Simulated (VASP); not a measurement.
# NiO (Fm-3m) in VASP: single point with PBE+U

Aim: the single point of NiO with PBE+U.

Program: VASP 6.6.1. These are calculated values, not measurements. Logs are shortened: lines on timing, memory, paths and dates and some standing lists are left out, and cuts for length are marked.

## (1) The cell of the first run

The structure is cubic, space group Fm-3m (No. 225). The conventional cell has a = 4.268 Å, b = 4.268 Å, c = 4.268 Å, α = 90.00°, β = 90.00°, γ = 90.00°. Ni (site symmetry m-3m) has 6 O at 2.13 Å within 2.8 Å. O (site symmetry m-3m) has 6 Ni at 2.13 Å within 2.8 Å.

## (2) Single point, PBE+U

Input file INCAR:

```
  ALGO = Normal
  EDIFF = 1E-6
  ENCUT = 1340
  GGA = PE
  GGA_COMPAT = F
  ISIF = 2
  ISMEAR = 0
  LASPH = T
  LCHARG = F
  LDAU = T
  LDAUJ = 0 0
  LDAUL = 2 -1
  LDAUPRINT = 1
  LDAUTYPE = 2
  LDAUU = 6.2 0
  LMAXMIX = 4
  LREAL = F
  LWAVE = F
  NBANDS = 19
  NELM = 200
  PREC = Accurate
  SIGMA = 0.05
```

Input file KPOINTS:

```
k-points
0
Gamma
  10 10 10
```

Input file POSCAR:

```
NiO
1.0
    0.0000000000      2.1338354365      2.1338354365
    2.1338354365      0.0000000000      2.1338354365
    2.1338354365      2.1338354365      0.0000000000
Ni O
1 1
Direct
    0.0000000000      0.0000000000      0.0000000000
    0.5000000000      0.5000000000      0.5000000000
```

Potentials or basis: VASP PAW PBE potentials, release 64 (Ni_sv_GW, O_h).

The run is started by

```console
> cat potpaw_PBE.64/Ni_sv_GW/POTCAR potpaw_PBE.64/O_h/POTCAR > POTCAR
> mpirun -np 1 vasp_std > vasp.out
```

OUTCAR:

```text
EDIFF = 1E-6
   ENCUT = 1340
   GGA = PE
   ISIF = 2
   ISMEAR = 0
   LASPH = T
   LREAL = F
   NELM = 200
   PREC = Accurate

 ion  position               nearest neighbor table
   1  0.000  0.000  0.000-
   2  0.500  0.500  0.500-

  LATTYP: Found a face centered cubic cell.
 ALAT       =     4.2676708730

  Lattice vectors:

 A1 = (   0.0000000000,   2.1338354365,   2.1338354365)
 A2 = (   2.1338354365,   0.0000000000,   2.1338354365)
 A3 = (   2.1338354365,   2.1338354365,   0.0000000000)

Analysis of symmetry for initial positions (statically):
=====================================================================
 Subroutine PRICEL returns:
 Original cell was already a primitive cell.

 Routine SETGRP: Setting up the symmetry group for a
 face centered cubic supercell.

 Subroutine GETGRP returns: Found 48 space group operations
 (whereof 48 operations were pure point group operations)
 out of a pool of 48 trial point group operations.

The static configuration has the point symmetry O_h .

Analysis of symmetry for dynamics (positions and initial velocities):
=====================================================================
 Subroutine PRICEL returns:
 Original cell was already a primitive cell.

 Routine SETGRP: Setting up the symmetry group for a
 face centered cubic supercell.

 Subroutine GETGRP returns: Found 48 space group operations
 (whereof 48 operations were pure point group operations)
 out of a pool of 48 trial point group operations.

The dynamic configuration has the point symmetry O_h .

 Subroutine INISYM returns: Found 48 space group operations
 (whereof 48 operations are pure point group operations),
 and found     1 'primitive' translations

----------------------------------------------------------------------------------------

                                     Primitive cell

  volume of cell :      19.4318

  direct lattice vectors                    reciprocal lattice vectors
     0.000000000  2.133835437  2.133835437    -0.234319850  0.234319850  0.234319850
     2.133835437  0.000000000  2.133835437     0.234319850 -0.234319850  0.234319850
     2.133835437  2.133835437  0.000000000     0.234319850  0.234319850 -0.234319850

  length of vectors
     3.017699014  3.017699014  3.017699014     0.405853886  0.405853886  0.405853886

  position of ions in fractional coordinates (direct lattice)
     0.000000000  0.000000000  0.000000000
     0.500000000  0.500000000  0.500000000

  ion indices of the primitive-cell ions
   primitive index   ion index
                 1           1
                 2           2

----------------------------------------------------------------------------------------

 KPOINTS: k-points

Automatic generation of k-mesh.
 Grid dimensions read from file:
 generate k-points for:   10   10   10

 Generating k-lattice:

  Cartesian coordinates                     Fractional coordinates (reciprocal lattice)
    -0.023431985  0.023431985  0.023431985     0.100000000  0.000000000  0.000000000
     0.023431985 -0.023431985  0.023431985     0.000000000  0.100000000  0.000000000
     0.023431985  0.023431985 -0.023431985     0.000000000  0.000000000  0.100000000

  Length of vectors
     0.040585389  0.040585389  0.040585389

  Shift w.r.t. Gamma in fractional coordinates (k-lattice)
     0.000000000  0.000000000  0.000000000

 Subroutine IBZKPT returns following result:
 ===========================================

 Found     47 irreducible k-points:

 Following reciprocal coordinates:
            Coordinates               Weight
  0.000000  0.000000  0.000000      1.000000
  0.100000  0.000000  0.000000      8.000000
  0.200000  0.000000  0.000000      8.000000
  0.300000  0.000000  0.000000      8.000000
  0.400000  0.000000  0.000000      8.000000
  0.500000  0.000000  0.000000      4.000000
[... 16 lines left out ...]
  0.300000  0.300000  0.000000      6.000000
  0.400000  0.300000  0.000000     24.000000
 [... further k-points ...]
   k-points           NKPTS =     47   k-points in BZ     NKDIM =     47   number of bands    NBANDS=     19
   number of dos      NEDOS =    301   number of ions     NIONS =      2
   total plane-waves  NPLWV =  46656
   dimension x,y,z NGX =    36 NGY =   36 NGZ =   36
   dimension x,y,z NGXF=    72 NGYF=   72 NGZF=   72
   ions per type =               1   1
   NGX,Y,Z   is equivalent  to a cutoff of  19.83, 19.83, 19.83 a.u.
   NGXF,Y,Z  is equivalent  to a cutoff of  39.67, 39.67, 39.67 a.u.
 SYSTEM =  unknown system
   PREC   = accura    normal or accurate (medium, high low for compatibility)
   ISTART =      0    job   : 0-new  1-cont  2-samecut
   ICHARG =      2    charge: 1-file 2-atom 10-const
   ISPIN  =      1    spin polarized calculation?
   LNONCOLLINEAR =      F non collinear calculations
   LSORBIT =      F    spin-orbit coupling
   LASPH  =      T    aspherical Exc in radial PAW
   ENCUT  = 1340.0 eV  98.49 Ry    9.92 a.u.   9.01  9.01  9.01*2*pi/ulx,y,z
   NELM   =    200;   NELMIN=  2; NELMDL= -5     # of ELM steps
   EDIFF  = 0.1E-05   stopping-criterion for ELM
   LREAL  =      F    real-space projection
   EDIFFG = 0.1E-04   stopping-criterion for IOM
   NSW    =      0    number of steps for IOM
   IBRION =     -1    ionic relax: 0-MD 1-quasi-New 2-CG
   NFREE  =      0    steps in history (QN), initial steepest desc. (CG)
   ISIF   =      2    stress and relaxation
   ISYM   =      2    0-nonsym 1-usesym 2-fastsym
   POTIM  = 0.5000    time-step for ionic-motion
   TEBEG  =    0.0;   TEEND  =   0.0 temperature during run
   PSTRESS=    0.0 pullay stress
   NELECT =      24.0000    total number of electrons
   NUPDOWN=      -1.0000    fix difference up-down
   EMIN   =  10.00;   EMAX   =-10.00  energy-range for DOS
   EFERMI =   0.00;   METHOD = LEGACY
   ISMEAR =     0;   SIGMA  =   0.05  broadening in eV -4-tet -1-fermi 0-gaus
   EFERMI_NEDOS =   21; number of points for ismear=-14 and -15
   IALGO  =     38    algorithm
   IMIX   =      4    mixing-type and parameters
     AMIX     =   0.40;   BMIX     =  1.00
     AMIX_MAG =   1.60;   BMIX_MAG =  1.00
  volume/ion in A,a.u.               =       9.72        65.57
  Fermi-wavevector in a.u.,A,eV,Ry     =   1.756471  3.319249 41.976565  3.085190
  Thomas-Fermi vector in A             =   2.826015
   LORBIT       =      0    0 simple, 1 ext, 2 COOP (PROOUT), +10 PAW based schemes
 LDA+U is selected, type is set to LDAUTYPE =  2
   angular momentum for each species LDAUL =     2   -1
   U (eV)           for each species LDAUU =   6.2  0.0
   J (eV)           for each species LDAUJ =   0.0  0.0
   GGA     = PE    functional components
   LHFCALC =     F    Hartree Fock is set to
   AEXX    =    0.0000 exact exchange contribution
   IVDW    =     0    specifies the selected vdW correction
   LEPSILON=     F    determine dielectric tensor
   LRPA    =     F    only Hartree local field effects (RPA)
 non-spin polarized calculation
 Gauss-broadening in eV      SIGMA  =   0.05
  energy-cutoff  :     1340.00
  volume of cell :       19.43
 maximum number of plane-waves:      2200
   NGX = 17   NGY = 17   NGZ = 17

atom =   1  type =  1  l = 2

 onsite density matrix

spin component  1

  0.9250 -0.0000 -0.0000 -0.0000 -0.0000
 -0.0000  0.9250 -0.0000  0.0000  0.0000
 -0.0000 -0.0000  0.5962  0.0000  0.0000
 -0.0000  0.0000  0.0000  0.9250  0.0000
 -0.0000  0.0000  0.0000  0.0000  0.5962

spin component  2

  0.9250 -0.0000 -0.0000 -0.0000 -0.0000
 -0.0000  0.9250 -0.0000  0.0000  0.0000
 -0.0000 -0.0000  0.5962  0.0000  0.0000
 -0.0000  0.0000  0.0000  0.9250  0.0000
 -0.0000  0.0000  0.0000  0.0000  0.5962

 occupancies and eigenvectors

  o =  0.5962  v =  0.0000  0.0000 -0.9959 -0.0000  0.0901  0.0000  0.0000  0.0000  0.0000  0.0000      0.0000  0.0000  0.0000  0.0000  0.0000  0.0000  0.0000  0.0000  0.0000  0.0000
  o =  0.5962  v =  0.0000  0.0000  0.0000  0.0000  0.0000  0.0000  0.0000 -0.9959 -0.0000  0.0901      0.0000  0.0000  0.0000  0.0000  0.0000  0.0000  0.0000  0.0000  0.0000  0.0000
  o =  0.5962  v =  0.0000 -0.0000  0.0901  0.0000  0.9959  0.0000  0.0000  0.0000  0.0000  0.0000      0.0000  0.0000  0.0000  0.0000  0.0000  0.0000  0.0000  0.0000  0.0000  0.0000
  o =  0.5962  v =  0.0000  0.0000  0.0000  0.0000  0.0000  0.0000 -0.0000  0.0901  0.0000  0.9959      0.0000  0.0000  0.0000  0.0000  0.0000  0.0000  0.0000  0.0000  0.0000  0.0000
  o =  0.9250  v =  0.0000 -0.7038 -0.0000  0.7104 -0.0000  0.0000  0.0000  0.0000  0.0000  0.0000      0.0000  0.0000  0.0000  0.0000  0.0000  0.0000  0.0000  0.0000  0.0000  0.0000
  o =  0.9250  v =  0.0000  0.0000  0.0000  0.0000  0.0000  0.0000 -0.7038 -0.0000  0.7104 -0.0000      0.0000  0.0000  0.0000  0.0000  0.0000  0.0000  0.0000  0.0000  0.0000  0.0000
  o =  0.9250  v =  1.0000  0.0000  0.0000  0.0000  0.0000  0.0000  0.0000  0.0000  0.0000  0.0000      0.0000  0.0000  0.0000  0.0000  0.0000  0.0000  0.0000  0.0000  0.0000  0.0000
  o =  0.9250  v =  0.0000  0.0000  0.0000  0.0000  0.0000  1.0000  0.0000  0.0000  0.0000  0.0000      0.0000  0.0000  0.0000  0.0000  0.0000  0.0000  0.0000  0.0000  0.0000  0.0000
  o =  0.9250  v =  0.0000  0.0000  0.0000  0.0000  0.0000  0.0000 -0.7104 -0.0000 -0.7038  0.0000      0.0000  0.0000  0.0000  0.0000  0.0000  0.0000  0.0000  0.0000  0.0000  0.0000
  o =  0.9250  v =  0.0000 -0.7104 -0.0000 -0.7038  0.0000  0.0000  0.0000  0.0000  0.0000  0.0000      0.0000  0.0000  0.0000  0.0000  0.0000  0.0000  0.0000  0.0000  0.0000  0.0000

 number of electron      24.0000005 magnetization

 Free energy of the ion-electron system (eV)
  ---------------------------------------------------
  ext. energy  EPLUGINS =         0.00000000
  ---------------------------------------------------
  free energy    TOTEN  =        -7.87392571 eV

  energy without entropy =       -7.87188786  energy(sigma->0) =       -7.87290678

 E-fermi :   6.4221     XC(G=0): -12.5917

 val. band max:        6.4120364564   @ k =   0.3000   0.2000   0.0000
 cond. band min:       6.4273021183   @ k =  -0.4000   0.4000   0.1000
 fundamental gap:      0.0152656619
 Fermi energy:         6.4220618695

 k-point     1 :       0.0000    0.0000    0.0000
  band No.  band energies     occupation
      1     -95.7599      2.00000
      2     -56.1924      2.00000
      3     -56.1924      2.00000
      4     -56.1924      2.00000
      5     -13.4230      2.00000
      6       2.9930      2.00000
[... 11 lines left out ...]
     18      24.5931      0.00000
     19      28.1475      0.00000

 k-point     2 :       0.1000    0.0000    0.0000
  band No.  band energies     occupation
      1     -95.7597      2.00000
      2     -56.1948      2.00000
      3     -56.1928      2.00000
      4     -56.1928      2.00000
      5     -13.3250      2.00000
      6       2.4141      2.00000
[... 11 lines left out ...]
     18      25.9096      0.00000
     19      27.4798      0.00000

 k-point     3 :       0.2000    0.0000    0.0000
  band No.  band energies     occupation
      1     -95.7592      2.00000
      2     -56.2011      2.00000
      3     -56.1936      2.00000
      4     -56.1936      2.00000
      5     -13.0568      2.00000
      6       1.1582      2.00000
[... 11 lines left out ...]
     18      26.2285      0.00000
     19      27.4802      0.00000

 k-point     4 :       0.3000    0.0000    0.0000
  band No.  band energies     occupation
      1     -95.7586      2.00000
      2     -56.2088      2.00000
      3     -56.1947      2.00000
      4     -56.1947      2.00000
      5     -12.6979      2.00000
      6      -0.0900      2.00000
[... 407 lines left out ...]
     18      26.3918      0.00000
     19      29.5457      0.00000

 k-point    23 :       0.3000    0.3000    0.0000
  band No.  band energies     occupation
      1     -95.7582      2.00000
      2     -56.2077      2.00000
      3     -56.1987      2.00000
      4     -56.1987      2.00000
      5     -12.5747      2.00000
      6       0.1932      2.00000
[... 11 lines left out ...]
     18      22.4093      0.00000
     19      33.7125      0.00000

 k-point    24 :       0.4000    0.3000    0.0000
  band No.  band energies     occupation
      1     -95.7578      2.00000
      2     -56.2111      2.00000
      3     -56.2005      2.00000
      4     -56.1998      2.00000
      5     -12.3815      2.00000
      6      -0.0079      2.00000
[... 11 lines left out ...]
     18      22.9809      0.00000
     19      33.9300      0.00000

 [... further k-points ...]

------------------------ aborting loop because EDIFF is reached ----------------------------------------

  FORCE on cell =-STRESS in cart. coord.  units (eV):
  Direction    XX          YY          ZZ          XY          YZ          ZX
  --------------------------------------------------------------------------------------
  -------------------------------------------------------------------------------------
  Total       -1.5786636     -1.5786636     -1.5786636     -0.0000000      0.0000000     -0.0000000
  in kB     -130.1629583   -130.1629583   -130.1629583     -0.0000000      0.0000000     -0.0000000
  external PRESSURE =    -130.1629583 kB  Pullay stress =       0.0000000 kB

 VOLUME and BASIS-vectors are now :
 -----------------------------------------------------------------------------
  energy-cutoff  :     1340.00
  volume of cell :       19.43
      direct lattice vectors                 reciprocal lattice vectors
     0.000000000  2.133835437  2.133835437    -0.234319850  0.234319850  0.234319850
     2.133835437  0.000000000  2.133835437     0.234319850 -0.234319850  0.234319850
     2.133835437  2.133835437  0.000000000     0.234319850  0.234319850 -0.234319850

 POSITION                                       TOTAL-FORCE (eV/Angst)
 -----------------------------------------------------------------------------------
      0.00000      0.00000      0.00000         0.000000      0.000000      0.000000
      2.13384      2.13384      2.13384         0.000000      0.000000     -0.000000
 -----------------------------------------------------------------------------------
    total drift:                                0.000000      0.000000      0.000000

  FREE ENERGIE OF THE ION-ELECTRON SYSTEM (eV)
  ---------------------------------------------------
  free  energy   TOTEN  =        -7.8739257084 eV

  energy  without entropy=       -7.8718878561  energy(sigma->0) =       -7.87290678
```

Wall time 62 s (1 thread of Intel Xeon Platinum 8259CL at 2.50GHz (Skylake/Cascade Lake), shared host); peak memory 0.27 GiB.

What came out:

```yaml
Free_energy: -7.8739 eV
Pressure: -13.0 GPa
Band_gap_on_the_k_mesh: zero (bands 12 and 13 overlap by 2.56 eV)
```

Levels at points of the mesh, in eV from the Fermi level:
| k point | band 10 | band 11 | band 12 | band 13 | band 14 | band 15 |
| --- | --- | --- | --- | --- | --- | --- |
| (0.00, 0.00, 0.00) | -2.84 | -2.84 | -1.32 | -1.32 | 1.42 | 17.67 |
| (0.50, 0.00, 0.00) | -2.63 | -2.20 | 1.24 | 1.24 | 5.64 | 9.52 |
| (0.50, 0.50, 0.00) | -2.57 | -2.57 | -0.96 | -0.55 | 6.19 | 10.23 |

Eigenvalues of the final occupation matrices:
```tsv
site	spin	trace	eigenvalues
site 1 d	1	3.97	0.60 0.60 0.93 0.93 0.93
site 1 d	2	3.97	0.60 0.60 0.93 0.93 0.93
```

Caveat: the cell stands under tension; the run has no spin polarisation; U without spin polarisation on a metal has little footing. Spin polarisation is off, so any magnetic state and its effect on volume and gap are missing.
